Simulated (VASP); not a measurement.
OsClF: single point with PBEsol

OsClF, a slab with vacuum:

```
Os F Cl
1.0
     3.43825    0.00000    0.00000
    -1.71912    2.97761    0.00000
     0.00000    0.00000   29.01497
Os F Cl
1 1 1
Direct
  0.00000 0.00000 0.31006
  0.33333 0.66667 0.34640
  0.66667 0.33333 0.27409
```

* Program: VASP 6.6.1
* Task: single point
* Functional: PBEsol
* Potentials or basis: VASP PAW PBE potentials, release 64 (Os, F, Cl)
* Cutoff: 520 eV
* k mesh: 12 × 12 × 1
* Occupations: fermi-dirac, width 0.02 eV
* Spin: no spin polarisation
* Dipole correction: yes
* Further INCAR settings: ALGO = Normal; EDIFF = 1e-06; NBANDS = 18

```
Largest force          : 0.229 eV/Å
Band gap on the k mesh : 1.38 eV (least direct gap 1.75 eV)
```

Forces on the atoms (eV/Å):
```
Os   0.000  0.000  0.189
F    0.000  0.000  0.040
Cl   0.000  0.000 -0.229
```

Levels at points of the mesh, in eV from the valence-band top:
```tsv
k point	band 8	band 9	band 10	band 11	band 12	band 13	band 14	band 15
(0.00, 0.00, 0.00)	-4.99	-1.47	-1.47	-0.07	2.57	2.57	2.71	4.05
(0.50, 0.00, 0.00)	-5.24	-1.26	-0.51	-0.40	1.40	2.36	4.93	6.20
```

Wall time 3.9 min on 1 thread of Intel Xeon 8259CL, with other jobs on the host, peak memory 0.48 GiB.

Caveat: the PAW data sets were made with another functional, which shifts forces and pressure a little; spin-orbit coupling is left out, which moves the levels of the heavy elements.
